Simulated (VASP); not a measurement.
Wanted: the native input for a VASP 6.6.1 run.

| Property | Result |
| --- | --- |
| Task | relaxation of cell and atoms |
| Functional | RPBE |
| Potentials or basis | VASP PAW PBE potentials, release 64 (Sc_sv) |
| Cutoff | 600 eV |
| k mesh | 10 × 10 × 10 |
| Occupations | fermi-dirac, width 0.05 eV |
| Spin | no spin polarisation |
| Dipole correction | no |
| Further INCAR settings | ALGO = Fast; EDIFF = 1e-06; IBRION = 2; EDIFFG = -0.01; NSW = 60; ISIF = 3 |

The structure of Sc lies in POSCAR:

```
Sc
1.0
    3.2019616822      0.0000000000      0.0000000000
    1.5021078373      2.8441406042      0.0000000000
    1.5489936237      0.9264468030      2.6741812389
Sc
1
Direct
    0.0000000000      0.0000000000      0.0000000000
```

One way to write it, as run:

INCAR

```
SYSTEM = Sc
ALGO     = Fast           ! electronic algorithm
EDIFF    = 1E-6           ! SCF threshold, eV
EDIFFG   = -0.01          ! ionic threshold
ENCUT    = 600            ! plane-wave cutoff, eV
GGA      = RP             ! functional
IBRION   = 2              ! ionic algorithm
ISIF     = 3              ! what is computed and relaxed
ISMEAR   = -1             ! smearing method
LASPH    = .TRUE.         ! aspherical terms in the spheres
LCHARG   = .FALSE.        ! write CHGCAR
LREAL    = .FALSE.        ! projectors in reciprocal space
LWAVE    = .FALSE.        ! write WAVECAR
NELM     = 100            ! most SCF steps
NSW      = 60             ! ionic steps
PREC     = Accurate       ! precision mode
SIGMA    = 0.05           ! smearing width, eV
```

KPOINTS

```
k-points
0
G
  10 10 10
  0 0 0
```

Potentials or basis: VASP PAW PBE potentials, release 64 (Sc_sv).

The run is started by

```sh
$ cat potpaw_PBE.64/Sc_sv/POTCAR > POTCAR
$ mpirun -np 1 vasp_std > vasp.out
```

It gave:

```
Relaxed volume                        : 25.76 Å³/atom
Relaxed cell                          : a = 3.311 Å, b = 3.311 Å, c = 3.323 Å, α = 59.88°, β = 59.88°, γ = 60.24°
Space group after relaxing (to 0.1 Å) : Fm-3m (No. 225)
Energy gained by relaxing             : 17.2 meV/atom
Ionic steps                           : 6
Pressure after relaxing               : 0.0 GPa
Band gap on the k mesh                : zero (an odd number of electrons rules out a gap without spin polarisation)
```

Caveat: the PAW data sets were made with another functional, which shifts forces and pressure a little.

It took 4.6 min on 1 thread of Intel(R) Xeon(R) 6975P-C (Granite Rapids), on a shared host, peak memory 0.29 GiB.
